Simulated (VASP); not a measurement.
A run of VASP 6.6.1 is set up as follows.

Contents of INCAR:

```
PREC = Accurate
ENCUT = 520
EDIFF = 1E-6
ISMEAR = -1
SIGMA = 0.05
LREAL = F
LASPH = T
NELM = 120
ALGO = Normal
ISIF = 2
LWAVE = F
LCHARG = F
LDIPOL = T
IDIPOL = 3
DIPOL = 0.5 0.5 0.500
GGA = PE
IVDW = 12
EFIELD = 0.1
NBANDS = 16
GGA_COMPAT = F
NELMDL = -8
```

File KPOINTS:

```
Automatic mesh
0
Gamma
  6 6 1
```

Contents of POSCAR:

```
MgSe
1.0
    3.8544390642      0.0000000000      0.0000000000
    1.9272195321      3.3380421470      0.0000000000
    0.0000000000      0.0000000000     20.7207044760
Mg Se
2 2
Direct
    0.0000000000      0.0000000000      0.3860872592
    0.6666666667      0.6666666667      0.5379709136
    0.3333333333      0.3333333333      0.4620290864
    0.0000000000      0.0000000000      0.6139127408
```

Potentials or basis: VASP PAW PBE potentials, release 64 (Mg, Se).

Launch:

```sh
$ cat potpaw_PBE.64/Mg/POTCAR potpaw_PBE.64/Se/POTCAR > POTCAR
$ mpirun -np 1 vasp_std > vasp.out
```

(1) Predict the dispersion energy per atom.

(2) Estimate the largest force.

(3) Estimate the band gap on the k mesh.

Answers

(1) -0.242 eV.

(2) 1.286 eV/Å.

(3) zero (bands 8 and 9 overlap by 0.49 eV).

Time and hardware: the PBE+D3(BJ) single point behind this (4 atoms in its input) took 1.7 min on one MPI rank of Intel Xeon 8481C. The host was shared, so the time is rough.
